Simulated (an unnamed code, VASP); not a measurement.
Given: the input of a run of VASP 6.6.1 on ZrB.

INCAR

```
  PREC = Accurate
  ENCUT = 600
  EDIFF = 1E-6
  ISMEAR = -1
  SIGMA = 0.05
  LREAL = False
  LASPH = True
  NELM = 80
  ALGO = Normal
  ISIF = 3
  LWAVE = False
  LCHARG = False
  GGA = RP
  IBRION = 2
  NSW = 60
  EDIFFG = -0.01
```

The input KPOINTS:

```
Automatic mesh
0
Gamma
  10 10 10
```

POSCAR

```
ZrB
1.0
    0.0000000000      2.3250000000      2.3250000000
    2.3250000000      0.0000000000      2.3250000000
    2.3250000000      2.3250000000      0.0000000000
Zr B
1 1
Direct
    0.0000000000      0.0000000000      0.0000000000
    0.5000000000      0.5000000000      0.5000000000
```

Potentials or basis: VASP PAW PBE potentials, release 64 (Zr_sv, B).

Launch:

```sh
$ cat potpaw_PBE.64/Zr_sv/POTCAR potpaw_PBE.64/B/POTCAR > POTCAR
$ mpirun -np 1 vasp_std > vasp.out
```

Q: Set up the same calculation for the unnamed code. Potentials there: unnamed-code PAW.

A: As run (the cutoff follows the program's own potentials):

File input.yaml:

```yaml
crystal:
  lattice:
    - [0.0, 2.325, 2.325]
    - [2.325, 0.0, 2.325]
    - [2.325, 2.325, 0.0]
  atoms:
    - { symbol: Zr, position: [0.0, 0.0, 0.0] }
    - { symbol: B, position: [0.5, 0.5, 0.5] }
hamiltonian:
  xc: rpbe
  pseudopotentials: { kind: paw }
kpoints:
  mp_grid: { grid: [10, 10, 10] }
scf:
  occupations: { method: fermi_dirac, width: 0.05 }
output:
  forces: true
  stress: true
  eigenvalues: true
relax:
  f_tol: 0.01
  max_steps: 40
  cell: { stress_tol: 0.05 }
```

Potentials or basis: unnamed-code PAW.

Run with:

```sh
$ dft run input.yaml --threads 2 --pin off --max-ram 5632MiB --backend cpu --events-out ev --progress --plain --runs-dir out
```

Both were run:

|  | VASP | unnamed code | unnamed code less VASP |
| --- | --- | --- | --- |
| gap on the k mesh at the Fermi level, each at its own relaxed structure (eV) | none | none | - |
| relaxed volume (Å³/atom) | 15.00 | 14.99 | -0.008 |
| relaxed length of the cell vector where the two differ most in proportion (Å) | 3.488 | 3.487 | -0.0006 |

VASP's potentials were made for PBE, not for RPBE. A gap of «none» marks a metal or a gap that the smearing closes.

Noted on VASP's run: the volume moved by over 15 %. Noted on the unnamed code's run: the volume moved by over 15 %; the plane-wave basis is chosen anew once the cell has moved, so the energies of steps on either side of that aren't comparable.

Time and hardware:

|  | VASP | unnamed code |
| --- | --- | --- |
| wall time | not given | 3.8 s |
| run on | 1 core | 2 threads |
| processor | Intel Xeon 8259CL | Arm Neoverse V2 |
| launch command | `mpirun -np 1 vasp_std > vasp.out` | `dft run input.yaml --threads 2 --pin off --max-ram 5632MiB --backend cpu --events-out ev --progress --plain --runs-dir out` |

Each run was timed once on a shared host, so it is rough. The unnamed code's time covers its whole relaxation, of 7 steps. The unnamed code was a development build. These times show the scale of the cost.
